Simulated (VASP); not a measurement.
# C (Im-3m) in VASP: a series of runs

Aim: see how the results for C move with the level of theory and the settings. Levels: PBEsol, LDA, r2SCAN. Tasks: electric field gradients.

Everything below comes from runs of VASP 6.6.1. Logs are shortened: lines on timing, memory, paths and dates and some standing lists are left out, and cuts for length are marked.

**1. The cell of the first run**

It takes space group Im-3m (No. 229, cubic). Conventional cell: a = 2.368 Å, b = 2.368 Å, c = 2.368 Å, α = 90.00°, β = 90.00°, γ = 90.00°. Within 2.7 Å of C (site symmetry m-3m) lie 14 C at 2.05 to 2.37 Å.

**2. Electric field gradients, PBEsol**

INCAR reads:

```
SYSTEM = C
PREC = Accurate ; ENCUT = 520
EDIFF = 1E-8 ; ISMEAR = -1
SIGMA = 0.03 ; LREAL = .False.
LASPH = .True. ; NELM = 120
ALGO = Normal ; ISIF = 2
LWAVE = .False. ; LCHARG = .False.
GGA = PS ; LEFG = .True.
NBANDS = 8 ; GGA_COMPAT = .False.
```

KPOINTS reads:

```
Automatic mesh
0
Gamma
  16 16 16
  0 0 0
```

POSCAR reads:

```
C
1.0
   -1.1840853012      1.1840853012      1.1840853012
    1.1840853012     -1.1840853012      1.1840853012
    1.1840853012      1.1840853012     -1.1840853012
C
1
Direct
    0.0000000000      0.0000000000      0.0000000000
```

Potentials or basis: VASP PAW PBE potentials, release 64 (C).

Started as:

```sh
$ cat potpaw_PBE.64/C/POTCAR > POTCAR
$ mpirun -np 1 vasp_std > vasp.out
```

OUTCAR:

```text
SYSTEM = C
   PREC = Accurate
   ENCUT = 520
   EDIFF = 1E-8
   ISMEAR = -1
   LREAL = .False.
   LASPH = .True.
   NELM = 120
   ISIF = 2
   GGA = PS

 ion  position               nearest neighbor table
   1  0.000  0.000  0.000-

  LATTYP: Found a body centered cubic cell.
 ALAT       =     2.3681706024

  Lattice vectors:

 A1 = (  -1.1840853012,   1.1840853012,   1.1840853012)
 A2 = (   1.1840853012,  -1.1840853012,   1.1840853012)
 A3 = (   1.1840853012,   1.1840853012,  -1.1840853012)

Analysis of symmetry for initial positions (statically):
=====================================================================
 Subroutine PRICEL returns:
 Original cell was already a primitive cell.

 Routine SETGRP: Setting up the symmetry group for a
 body centered cubic supercell.

 Subroutine GETGRP returns: Found 48 space group operations
 (whereof 48 operations were pure point group operations)
 out of a pool of 48 trial point group operations.

The static configuration has the point symmetry O_h .

Analysis of symmetry for dynamics (positions and initial velocities):
=====================================================================
 Subroutine PRICEL returns:
 Original cell was already a primitive cell.

 Routine SETGRP: Setting up the symmetry group for a
 body centered cubic supercell.

 Subroutine GETGRP returns: Found 48 space group operations
 (whereof 48 operations were pure point group operations)
 out of a pool of 48 trial point group operations.

The dynamic configuration has the point symmetry O_h .

 Subroutine INISYM returns: Found 48 space group operations
 (whereof 48 operations are pure point group operations),
 and found     1 'primitive' translations

----------------------------------------------------------------------------------------

                                     Primitive cell

  volume of cell :       6.6406

  direct lattice vectors                    reciprocal lattice vectors
    -1.184085301  1.184085301  1.184085301     0.000000000  0.422266875  0.422266875
     1.184085301 -1.184085301  1.184085301     0.422266875  0.000000000  0.422266875
     1.184085301  1.184085301 -1.184085301     0.422266875  0.422266875  0.000000000

[... 117 lines left out ...]

 number of electron       4.0000000 magnetization

 Free energy of the ion-electron system (eV)
  ---------------------------------------------------
  ext. energy  EPLUGINS =         0.00000000
  ---------------------------------------------------
  free energy    TOTEN  =        -5.41950008 eV

  energy without entropy =       -5.41793198  energy(sigma->0) =       -5.41871603

 E-fermi :   8.5729     XC(G=0): -13.2510

 val. band max:        8.5572604416   @ k =  -0.4375   0.4375   0.3125
 cond. band min:       8.6012007359   @ k =  -0.3125   0.3125   0.0625
 fundamental gap:      0.0439402943
 Fermi energy:         8.5729324261

 k-point     1 :       0.0000    0.0000    0.0000
  band No.  band energies     occupation
      1     -11.1515      2.00000
      2      17.7573      0.00000
      3      17.7573      0.00000
      4      17.7573      0.00000
      5      41.8689      0.00000
      6      41.8689      0.00000
      7      41.8689      0.00000
      8      44.2080      0.00000
[... 243 lines left out ...]
 k-point    24 :       0.2500    0.1875    0.0000
  band No.  band energies     occupation
      1      -4.7274      2.00000
      2       7.7266      2.00000
      3      10.2901      0.00000
      4      15.3390      0.00000
      5      32.7985      0.00000
      6      33.5527      0.00000
      7      41.9663      0.00000
      8      45.0098      0.00000

 [... further k-points ...]

------------------------ aborting loop because EDIFF is reached ----------------------------------------

  FORCE on cell =-STRESS in cart. coord.  units (eV):
  Direction    XX          YY          ZZ          XY          YZ          ZX
  --------------------------------------------------------------------------------------
  -------------------------------------------------------------------------------------
  Total       -0.3034846     -0.3034846     -0.3034846      0.0000000      0.0000000      0.0000000
  in kB      -73.2214369    -73.2214369    -73.2214369      0.0000000      0.0000000      0.0000000
  external PRESSURE =     -73.2214369 kB  Pullay stress =       0.0000000 kB

 VOLUME and BASIS-vectors are now :
 -----------------------------------------------------------------------------
  energy-cutoff  :      520.00
  volume of cell :        6.64
      direct lattice vectors                 reciprocal lattice vectors
    -1.184085301  1.184085301  1.184085301     0.000000000  0.422266875  0.422266875
     1.184085301 -1.184085301  1.184085301     0.422266875  0.000000000  0.422266875
     1.184085301  1.184085301 -1.184085301     0.422266875  0.422266875  0.000000000

 POSITION                                       TOTAL-FORCE (eV/Angst)
 -----------------------------------------------------------------------------------
      0.00000      0.00000      0.00000         0.000000      0.000000      0.000000
 -----------------------------------------------------------------------------------
    total drift:                                0.000000      0.000000      0.000000

  FREE ENERGIE OF THE ION-ELECTRON SYSTEM (eV)
  ---------------------------------------------------
  free  energy   TOTEN  =        -5.4195000772 eV

  energy  without entropy=       -5.4179319842  energy(sigma->0) =       -5.41871603

 Electric field gradients (V/A^2)
---------------------------------------------------------------------
 ion       V_xx      V_yy      V_zz      V_xy      V_xz      V_yz
---------------------------------------------------------------------
   1      -0.000    -0.000    -0.000    -0.000    -0.000    -0.000
---------------------------------------------------------------------

 Electric field gradients after diagonalization (V/A^2)
 (convention: |V_zz| > |V_xx| > |V_yy|)
----------------------------------------------------------------------
 ion       V_xx      V_yy      V_zz     asymmetry (V_yy - V_xx)/ V_zz
----------------------------------------------------------------------
   1       0.000     0.000    -0.000       0.000
----------------------------------------------------------------------

           NMR quadrupolar parameters

 Cq : quadrupolar parameter    Cq=e*Q*V_zz/h
 eta: asymmetry parameters     (V_yy - V_xx)/ V_zz
 Q  : nuclear electric quadrupole moment in mb (millibarn)
----------------------------------------------------------------------
 ion       Cq(MHz)       eta       Q (mb)
----------------------------------------------------------------------
   1      -0.000       0.000       1.000
----------------------------------------------------------------------
```

stdout:

```text
POSCAR found type information on POSCAR C
 POSCAR found :  1 types and       1 ions
 scaLAPACK will be used
 -----------------------------------------------------------------------------
|                                                                             |
|                                                                             |
|     You enforced a specific xc type in the INCAR file but a different       |
|     I HOPE YOU KNOW WHAT YOU ARE DOING!                                     |
|                                                                             |
 -----------------------------------------------------------------------------

 LDA part: xc-table for (Slater+PW92), standard interpolation
 POSCAR, INCAR and KPOINTS ok, starting setup
 FFT: planning ... GRIDC
 FFT: planning ... GRID_SOFT
 FFT: planning ... GRID
 WAVECAR not read
 entering main loop
ion   1
```

It took 3.7 s on 1 thread of Intel Xeon 8481C, shared host; peak memory 0.11 GiB.

Results:

| Property | Result |
| --- | --- |
| Free energy | -5.4195 eV |
| Pressure | -7.3 GPa |
| Band gap on the k mesh | zero (bands 2 and 3 overlap by 14.16 eV) |
| Largest electric field gradient by atom | under 0.05 V/Å² on every atom |

Levels at points of the mesh, in eV from the Fermi level:
```
           k point  band 1  band 2  band 3  band 4  band 5  band 6  band 7
(0.00, 0.00, 0.00)  -19.72    9.18    9.18    9.18   33.30   33.30   33.30
(0.50, 0.00, 0.00)   -8.97   -8.57    4.48    7.74   21.68   22.77   35.28
(0.50, 0.50, 0.50)   -1.57   -1.57   -1.57    0.78   11.81   11.81   43.65
```

Caveat: the cell stands under tension; the PAW data sets were made with another functional, which shifts forces and pressure a little.

(Part 1 of 2 ends here.)

The gap in the log of VASP goes by the Fermi energy; the results here count the filled bands.